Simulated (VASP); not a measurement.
# ZnSi11N15 (a cell with a defect) in VASP: settings compared, part 2 of 3

VASP 6.6.1. Earlier steps stand in the parts before.

## (4) Single point, PBE

The input, INCAR:

```
ALGO = Normal
EDIFF = 1E-6
ENCUT = 520
GGA = PE
GGA_COMPAT = F
ISIF = 2
ISMEAR = -1
LASPH = T
LCHARG = F
LREAL = F
LWAVE = F
NBANDS = 84
NELECT = 130.0
NELM = 120
PREC = Accurate
SIGMA = 0.01
```

The input, KPOINTS:

```
Automatic mesh
0
Gamma
  1 1 1
  0.25 0.25 0.25
```

The input, POSCAR:

```
ZnSi11N15
1.0
    7.6633883300      0.0000000000      0.0000000000
   -3.8316941700      6.6366889800      0.0000000000
    0.0000000000      0.0000000000      5.8522780000
Si N Zn
11 15 1
Direct
    0.2416073196      0.8255117901      0.3633470590
    0.4072168994      0.2386000014      0.1217898398
    0.8323156096      0.6065217177      0.1282854300
    0.1762774505      0.4063488598      0.3682560876
    0.6049522423      0.7790517253      0.3740934727
    0.7707810126      0.1850487500      0.1247519342
    0.2396028067      0.8207044230      0.8909170070
    0.8369647621      0.6056777728      0.6272067048
    0.1771931129      0.4030793078      0.8748516390
    0.6058527674      0.7791590077      0.8734009218
    0.7836456908      0.1818287709      0.6251090601
    0.3418667857      0.6716297861      0.3704806915
    0.6719548311      0.3473992840      0.1297096618
    0.9826123880      0.6909701530      0.3786622918
    0.3207014946      0.9781404582      0.1246786294
    0.6773981415      0.7106861590      0.1239918883
    0.3183995467      0.2959237665      0.3553821264
    0.0299571044      0.3521058478      0.1214677430
    0.7030738260      0.0382775207      0.3747270721
    0.3420507969      0.6701359689      0.8700499190
    0.9824734619      0.6905393659      0.8774863395
    0.7012756769      1.3496781342      0.6301236886
    0.6795491235      0.7094527127      0.6240197407
    0.3164962862      0.2912565295      0.8884938480
    0.0427415054      0.3344099756      0.6213307023
    0.7041132002      0.0379972605      0.8746055809
    0.4185462922      0.2443242413      0.6198531580
```

On the command line:

```console
$ cat potpaw_PBE.64/Si/POTCAR potpaw_PBE.64/N/POTCAR potpaw_PBE.64/Zn/POTCAR > POTCAR
$ mpirun -np 1 vasp_std > vasp.out
```

Wall time 4.3 min (1 thread of Intel Xeon Platinum 8375C at 2.90GHz (Ice Lake), shared host); peak memory 0.45 GiB.

Results (log left out):

```
Free energy   : -214.7670 eV
Largest force : 0.385 eV/Å
```

Forces on the atoms (eV/Å):
```
Si  -0.128 -0.079  0.076
Si   0.045  0.002  0.263
Si   0.040  0.079 -0.107
Si   0.033 -0.017  0.067
Si   0.059 -0.097  0.028
Si   0.152  0.074 -0.039
Si  -0.079  0.028 -0.096
Si   0.051 -0.018  0.090
Si  -0.313  0.200 -0.101
Si  -0.018 -0.129  0.009
Si   0.076  0.120 -0.062
N    0.006 -0.013  0.130
N   -0.092 -0.029 -0.167
N    0.125  0.077 -0.060
N   -0.086 -0.087 -0.015
N   -0.029  0.024  0.064
N    0.018 -0.019 -0.311
N   -0.105 -0.139  0.012
N    0.030  0.097  0.017
N    0.083 -0.072  0.084
N   -0.066 -0.018 -0.143
N   -0.042  0.017 -0.054
N   -0.010  0.023 -0.010
N    0.137  0.012  0.063
N    0.012 -0.083  0.121
N   -0.014  0.125  0.045
Zn   0.115 -0.081  0.098
```

Levels at points of the mesh, in eV from the Fermi level:
```csv
k point,band 62,band 63,band 64,band 65,band 66,band 67,band 68,band 69
"(0.25, 0.25, 0.25)",-0.81,-0.46,-0.35,-0.07,0.09,2.88,4.46,5.22
```

Caveat: the cell carries a net charge on a neutralising background, which shifts energy and pressure; the cell is charged against a uniform background, so pressure and absolute levels hang on convention.

## (5) Single point, LDA

The input, INCAR:

```
PREC = Accurate
ENCUT = 520
EDIFF = 1E-6
ISMEAR = -1
SIGMA = 0.01
LREAL = F
LASPH = T
NELM = 120
ALGO = Normal
ISIF = 2
LWAVE = F
LCHARG = F
NBANDS = 84
NELECT = 130.0
GGA_COMPAT = F
```

KPOINTS is that of step 4.

The input, POSCAR:

```
ZnSi11N15
1.0
    7.6633883300      0.0000000000      0.0000000000
   -3.8316941700      6.6366889800      0.0000000000
    0.0000000000      0.0000000000      5.8522780000
Si N Zn
11 15 1
Direct
    0.2227068000      0.8120130700      0.3605993300
    0.4004574900      0.2301888400      0.1255024500
    0.8089401700      0.5788025000      0.1253129900
    0.1778444300      0.4041836300      0.3666929200
    0.5885912100      0.7638919400      0.3653686200
    0.7675378600      0.1810773000      0.1246753500
    0.2225865100      0.8118554900      0.8869410900
    0.9288565100      0.7336920700      0.6245333300
    0.1786132200      0.4043193400      0.8803798100
    0.5886342000      0.7644708000      0.8812138100
    0.8103415200      0.1019780600      0.6237838300
    0.3328985700      0.6653998300      0.3762653600
    0.6567752300      0.3242046700      0.1286460000
    0.9603903600      0.6552654200      0.3625563200
    0.2987895100      0.9665324800      0.1239932300
    0.6720454000      0.7027137400      0.1232941800
    0.3406311900      0.3187785100      0.3557860800
    0.0263230400      0.3351463000      0.1229527700
    0.6943419200      0.0275755400      0.3673587800
    0.3328504400      0.6654072200      0.8652073100
    0.9597424200      0.6558924500      0.8873377400
    0.2096676400      0.9142247700      0.6240967600
    0.7134604000      0.7585360800      0.6236651000
    0.3437918200      0.3214023300      0.8946107200
    0.0338142500      0.3173179900      0.6239606100
    0.6932601800      0.0287578300      0.8799619100
    0.3600455200      0.2061355700      0.6253975800
```

Potentials or basis: VASP PAW LDA potentials, release 64 (Si, N, Zn).

On the command line:

```console
$ cat potpaw_LDA.64/Si/POTCAR potpaw_LDA.64/N/POTCAR potpaw_LDA.64/Zn/POTCAR > POTCAR
$ mpirun -np 1 vasp_std > vasp.out
```

OUTCAR:

```text
PREC = Accurate
   ENCUT = 520
   EDIFF = 1E-6
   ISMEAR = -1
   LREAL = F
   LASPH = T
   NELM = 120
   ISIF = 2
   NELECT = 130.0

 ion  position               nearest neighbor table
   1  0.223  0.812  0.361-  12 1.71  15 1.72  14 1.75  22 1.75   8 2.54   7 2.77   4 2.97   5 3.01
                            27 3.07   3 3.08   7 3.08   2 3.11
   2  0.400  0.230  0.126-  17 1.67  24 1.68  13 1.72  15 1.77   3 2.93  27 2.94  27 2.94   4 2.99
                             9 3.00   6 3.02   1 3.11   7 3.12
   3  0.809  0.579  0.125-  13 1.70  14 1.71  21 1.72  16 1.73   6 2.90   2 2.93   5 3.04  10 3.05
                             1 3.08   7 3.09   8 3.11   8 3.12
   4  0.178  0.404  0.367-  17 1.67  12 1.74  18 1.75  25 1.79   9 2.85  27 2.94   1 2.97   5 2.97
                             2 2.99  11 3.01   9 3.01   6 3.07
   5  0.589  0.764  0.365-  12 1.71  16 1.71  19 1.76  23 1.80  11 2.74  10 2.83   4 2.97   1 3.01
                            10 3.02   3 3.04   6 3.11   8 3.12
   6  0.768  0.181  0.125-  13 1.69  18 1.73  19 1.75  26 1.75   3 2.90   2 3.02  11 3.03  11 3.04
                             4 3.07   9 3.08   5 3.11  10 3.12
   7  0.223  0.812  0.887-  20 1.71  15 1.73  22 1.75  21 1.75   8 2.54   1 2.77   9 2.97  10 3.00
                            27 3.07   1 3.08   3 3.09   2 3.12
   8  0.929  0.734  0.625-  14 1.71  21 1.71  23 1.75  22 1.89   7 2.54   1 2.54   3 3.11  10 3.12
                             3 3.12   5 3.12
   9  0.179  0.404  0.880-  24 1.68  18 1.74  20 1.74  25 1.79   4 2.85  27 2.93   7 2.97  10 2.97
                             2 3.00   4 3.01  11 3.01   6 3.08
  10  0.589  0.764  0.881-  20 1.71  16 1.72  26 1.77  23 1.80  11 2.73   5 2.83   9 2.97   7 3.00
                             5 3.02   3 3.05   8 3.12   6 3.12
  11  0.810  0.102  0.624-  25 1.68  19 1.69  26 1.69  23 2.35  10 2.73   5 2.74   4 3.01   9 3.01
                             6 3.03   6 3.04
  12  0.333  0.665  0.376-   1 1.71   5 1.71   4 1.74
  13  0.657  0.324  0.129-   6 1.69   3 1.70   2 1.72
  14  0.960  0.655  0.363-   8 1.71   3 1.71   1 1.75
  15  0.299  0.967  0.124-   1 1.72   7 1.73   2 1.77
  16  0.672  0.703  0.123-   5 1.71  10 1.72   3 1.73
  17  0.341  0.319  0.356-   2 1.67   4 1.67  27 1.84
  18  0.026  0.335  0.123-   6 1.73   9 1.74   4 1.75
  19  0.694  0.028  0.367-  11 1.69   6 1.75   5 1.76
  20  0.333  0.665  0.865-   7 1.71  10 1.71   9 1.74
  21  0.960  0.656  0.887-   8 1.71   3 1.72   7 1.75
  22  0.210  0.914  0.624-   7 1.75   1 1.75   8 1.89  27 1.94
  23  0.713  0.759  0.624-   8 1.75  10 1.80   5 1.80  11 2.35
  24  0.344  0.321  0.895-   2 1.68   9 1.68  27 1.84
  25  0.034  0.317  0.624-  11 1.68   9 1.79   4 1.79
  26  0.693  0.029  0.880-  11 1.69   6 1.75  10 1.77
  27  0.360  0.206  0.625-  17 1.84  24 1.84  22 1.94   9 2.93   2 2.94   2 2.94   4 2.94   7 3.07
                             1 3.07

  LATTYP: Found a hexagonal cell.
 ALAT       =     7.6633883300
 C/A-ratio  =     0.7636671597

  Lattice vectors:

 A1 = (   7.6633883300,   0.0000000000,   0.0000000000)
 A2 = (  -3.8316941700,   6.6366889800,   0.0000000000)
 A3 = (   0.0000000000,   0.0000000000,   5.8522780000)

Analysis of symmetry for initial positions (statically):
=====================================================================
 Subroutine PRICEL returns:
 Original cell was already a primitive cell.

 Routine SETGRP: Setting up the symmetry group for a
 hexagonal supercell.

 Subroutine GETGRP returns: Found  1 space group operations
 (whereof  1 operations were pure point group operations)
 out of a pool of 24 trial point group operations.

The static configuration has the point symmetry C_1 .

Analysis of symmetry for dynamics (positions and initial velocities):
[... 125 lines left out ...]
   number of dos      NEDOS =    301   number of ions     NIONS =     27
   total plane-waves  NPLWV = 172800
   dimension x,y,z NGX =    60 NGY =   60 NGZ =   48
   dimension x,y,z NGXF=   120 NGYF=  120 NGZF=   96
   ions per type =              11  15   1
   NGX,Y,Z   is equivalent  to a cutoff of  13.02, 13.02, 13.64 a.u.
   NGXF,Y,Z  is equivalent  to a cutoff of  26.03, 26.03, 27.27 a.u.
 SYSTEM =  unknown system
   PREC   = accura    normal or accurate (medium, high low for compatibility)
   ISTART =      0    job   : 0-new  1-cont  2-samecut
   ICHARG =      2    charge: 1-file 2-atom 10-const
   ISPIN  =      1    spin polarized calculation?
   LNONCOLLINEAR =      F non collinear calculations
   LSORBIT =      F    spin-orbit coupling
   LASPH  =      T    aspherical Exc in radial PAW
   ENCUT  =  520.0 eV  38.22 Ry    6.18 a.u.  14.25 14.25 10.88*2*pi/ulx,y,z
   NELM   =    120;   NELMIN=  2; NELMDL= -5     # of ELM steps
   EDIFF  = 0.1E-05   stopping-criterion for ELM
   LREAL  =      F    real-space projection
   EDIFFG = 0.1E-04   stopping-criterion for IOM
   NSW    =      0    number of steps for IOM
   IBRION =     -1    ionic relax: 0-MD 1-quasi-New 2-CG
   NFREE  =      0    steps in history (QN), initial steepest desc. (CG)
   ISIF   =      2    stress and relaxation
   ISYM   =      2    0-nonsym 1-usesym 2-fastsym
   POTIM  = 0.5000    time-step for ionic-motion
   TEBEG  =    0.0;   TEEND  =   0.0 temperature during run
   PSTRESS=    0.0 pullay stress
   NELECT =     130.0000    total number of electrons
   NUPDOWN=      -1.0000    fix difference up-down
   EMIN   =  10.00;   EMAX   =-10.00  energy-range for DOS
   EFERMI =   0.00;   METHOD = LEGACY
   ISMEAR =    -1;   SIGMA  =   0.01  broadening in eV -4-tet -1-fermi 0-gaus
   EFERMI_NEDOS =   21; number of points for ismear=-14 and -15
   IALGO  =     38    algorithm
   IMIX   =      4    mixing-type and parameters
     AMIX     =   0.40;   BMIX     =  1.00
     AMIX_MAG =   1.60;   BMIX_MAG =  1.00
  volume/ion in A,a.u.               =      11.02        74.39
  Fermi-wavevector in a.u.,A,eV,Ry     =   1.242101  2.347230 20.991267  1.542815
  Thomas-Fermi vector in A             =   2.376470
   LORBIT       =      0    0 simple, 1 ext, 2 COOP (PROOUT), +10 PAW based schemes
   GGA     = CA    functional components
   LHFCALC =     F    Hartree Fock is set to
   AEXX    =    0.0000 exact exchange contribution
   IVDW    =     0    specifies the selected vdW correction
   LEPSILON=     F    determine dielectric tensor
   LRPA    =     F    only Hartree local field effects (RPA)
 non-spin polarized calculation
  energy-cutoff  :      520.00
  volume of cell :      297.64
 maximum number of plane-waves:      8005
 NGX is ok and might be reduce to    60
   NGX = 29   NGY = 29   NGZ = 21

 number of electron     129.9999992 magnetization

 Free energy of the ion-electron system (eV)
  ---------------------------------------------------
  ext. energy  EPLUGINS =         0.00000000
  ---------------------------------------------------
  free energy    TOTEN  =      -239.94281437 eV

  energy without entropy =     -239.94281437  energy(sigma->0) =     -239.94281437

 E-fermi :   5.7452     XC(G=0): -10.8726

 val. band max:        5.4976552281   @ k =  -0.2500  -0.2500   0.2500
 cond. band min:       9.0418522156   @ k =   0.2500   0.5000   0.2500
 fundamental gap:      3.5441969875
 Fermi energy:         5.7451616722

 k-point     1 :       0.2500    0.2500    0.2500
  band No.  band energies     occupation
      1     -11.9715      2.00000
      2     -11.5041      2.00000
      3     -10.9801      2.00000
      4     -10.5093      2.00000
      5     -10.2903      2.00000
      6      -9.9598      2.00000
[... 469 lines left out ...]
     76      11.7915      0.00000
     77      11.9992      0.00000
 [bands above 77 left out]

------------------------ aborting loop because EDIFF is reached ----------------------------------------

  FORCE on cell =-STRESS in cart. coord.  units (eV):
  Direction    XX          YY          ZZ          XY          YZ          ZX
  --------------------------------------------------------------------------------------
  -------------------------------------------------------------------------------------
  Total      -12.2846682     -9.1630667     -7.7796251     -4.6841579      0.0316421      0.0044000
  in kB      -66.1266874    -49.3235339    -41.8766571    -25.2141808      0.1703252      0.0236846
  external PRESSURE =     -52.4422928 kB  Pullay stress =       0.0000000 kB

 VOLUME and BASIS-vectors are now :
 -----------------------------------------------------------------------------
  energy-cutoff  :      520.00
  volume of cell :      297.64
      direct lattice vectors                 reciprocal lattice vectors
     7.663388330  0.000000000  0.000000000     0.130490582  0.075338772  0.000000000
    -3.831694170  6.636688980  0.000000000     0.000000000  0.150677545  0.000000000
     0.000000000  0.000000000  5.852278000     0.000000000  0.000000000  0.170873632

 POSITION                                       TOTAL-FORCE (eV/Angst)
 -----------------------------------------------------------------------------------
     -1.40470      5.38908      2.11033        -0.070262     -0.075573      0.050653
      2.18685      1.52769      0.73448        -0.004519      0.137702     -0.035404
      3.98143      3.84133      0.73337        -0.004251     -0.078943     -0.044324
     -0.18582      2.68244      2.14599         0.002298      0.061628      0.023590
      1.58360      5.06971      2.13824         0.030890     -0.020820      0.003442
      5.18811      1.20175      0.72963         0.024605      0.067475     -0.080223
[... 19 lines left out ...]
      5.20253      0.19086      5.14978         0.152944     -0.030108      0.070418
      1.96932      1.36806      3.66000        -0.372022     -0.032098      0.006233
 -----------------------------------------------------------------------------------
    total drift:                               -0.001505      0.000650      0.000035

  FREE ENERGIE OF THE ION-ELECTRON SYSTEM (eV)
  ---------------------------------------------------
  free  energy   TOTEN  =      -239.9428143674 eV

  energy  without entropy=     -239.9428143674  energy(sigma->0) =     -239.94281437
```

Wall time 3.3 min (1 thread of Intel Xeon Platinum 8375C at 2.90GHz (Ice Lake), shared host); peak memory 0.38 GiB.

What came out:

| Quantity | Value |
| --- | --- |
| Free energy | -239.9428 eV |
| Largest force | 0.373 eV/Å |

Forces on the atoms (eV/Å):
```
Si  -0.070 -0.076  0.051
Si  -0.005  0.138 -0.035
Si  -0.004 -0.079 -0.044
Si   0.002  0.062  0.024
Si   0.031 -0.021  0.003
Si   0.025  0.067 -0.080
Si  -0.049 -0.087  0.012
Si   0.071 -0.092  0.010
Si   0.034  0.074 -0.042
Si   0.008 -0.045  0.020
Si   0.010  0.150  0.028
N   -0.049 -0.047  0.041
N    0.073  0.105 -0.082
N    0.008  0.264  0.032
N    0.030 -0.151 -0.024
N   -0.041 -0.033  0.035
N    0.034 -0.138  0.009
N   -0.059 -0.064  0.071
N    0.110  0.043 -0.042
N   -0.037 -0.006  0.130
N    0.096  0.251 -0.110
N    0.079  0.051 -0.010
N   -0.138  0.107  0.008
N   -0.015 -0.182 -0.055
N    0.077 -0.231 -0.024
N    0.153 -0.030  0.070
Zn  -0.372 -0.032  0.006
```

Caveat: the cell carries a net charge on a neutralising background, which shifts energy and pressure; the cell is charged against a uniform background, so pressure and absolute levels hang on convention.

## (6) Single point, LDA

The input, INCAR:

```
ALGO = Normal
EDIFF = 1E-6
ENCUT = 520
GGA = CA
GGA_COMPAT = False
ISIF = 2
ISMEAR = -1
LASPH = True
LCHARG = False
LREAL = False
LWAVE = False
NBANDS = 84
NELECT = 130.0
NELM = 120
PREC = Accurate
SIGMA = 0.01
```

KPOINTS is that of step 5.

The input, POSCAR:

```
ZnSi11N15
1.0
    7.6633883300      0.0000000000      0.0000000000
   -3.8316941700      6.6366889800      0.0000000000
    0.0000000000      0.0000000000      5.8522780000
Si N Zn
11 15 1
Direct
    0.2416073600      0.8255117500      0.3633471000
    0.4072169300      0.2385999400      0.1217898400
    0.8323156400      0.6065216600      0.1282854000
    0.1762773600      0.4063488000      0.3682560400
    0.6049522300      0.7790517400      0.3740934200
    0.7707810400      0.1850487100      0.1247519700
    0.2396028900      0.8207044900      0.8909169300
    0.8369647200      0.6056777300      0.6272066900
    0.1771931000      0.4030793300      0.8748517100
    0.6058527100      0.7791589900      0.8734009200
    0.7836456400      0.1818287600      0.6251090500
    0.3418667600      0.6716297900      0.3704806400
    0.6719548200      0.3473992400      0.1297096400
    0.9826124400      0.6909701300      0.3786622800
    0.3207015600      0.9781405100      0.1246786800
    0.6773981100      0.7106861400      0.1239919700
    0.3183996100      0.2959238000      0.3553821300
    0.0299571000      0.3521057900      0.1214676900
    0.7030737600      0.0382774500      0.3747271100
    0.3420507100      0.6701359200      0.8700499800
    0.9824734000      0.6905393200      0.8774862700
    0.7012756900      1.3496781900      0.6301236400
    0.6795491600      0.7094527000      0.6240197400
    0.3164962300      0.2912565200      0.8884938200
    0.0427414600      0.3344099500      0.6213307800
    0.7041131300      0.0379972300      0.8746055400
    0.4185463300      0.2443242200      0.6198531300
```

Potentials or basis: VASP PAW LDA potentials, release 64 (Si, N, Zn).

On the command line:

```console
$ cat potpaw_LDA.64/Si/POTCAR potpaw_LDA.64/N/POTCAR potpaw_LDA.64/Zn/POTCAR > POTCAR
$ mpirun -np 1 vasp_std > vasp.out
```

Run time: 4.1 min. Hardware: 1 thread of Intel Xeon Platinum 8375C at 2.90GHz (Ice Lake), shared host; peak memory 0.38 GiB.

The run converged. Its results:

```yaml
Free_energy: -237.5065 eV
Largest_force: 0.365 eV/Å
```

Forces in eV/Å, atoms in the order of the input:
```
Si  -0.101 -0.230 -0.189
Si   0.047  0.014  0.266
Si  -0.002  0.037 -0.107
Si   0.069 -0.016  0.098
Si   0.034 -0.103  0.013
Si   0.122  0.113 -0.037
Si  -0.055 -0.119  0.154
Si   0.009 -0.095  0.088
Si  -0.275  0.198 -0.135
Si  -0.040 -0.134  0.018
Si   0.042  0.196 -0.059
N   -0.037  0.029  0.115
N   -0.064 -0.023 -0.175
N    0.163  0.023 -0.062
N   -0.094 -0.170 -0.011
N   -0.051  0.017  0.066
N    0.171 -0.014 -0.158
N   -0.054 -0.154  0.016
N    0.031  0.101  0.013
N    0.037 -0.030  0.114
N   -0.019 -0.072 -0.138
N   -0.195 -0.059 -0.073
N   -0.033  0.039 -0.007
N    0.281  0.036 -0.081
N   -0.007 -0.050  0.121
N   -0.014  0.130  0.045
Zn   0.034  0.336  0.104
```

Levels at points of the mesh, in eV from the Fermi level:
```tsv
k point	band 61	band 62	band 63	band 64	band 65	band 66	band 67	band 68	band 69	band 70
(0.25, 0.25, 0.25)	-0.92	-0.81	-0.47	-0.35	-0.08	0.09	2.84	4.35	5.10	5.29
```

Caveat: the cell carries a net charge on a neutralising background, which shifts energy and pressure; the cell is charged against a uniform background, so pressure and absolute levels hang on convention.

(Part 2 of 3 ends here.)
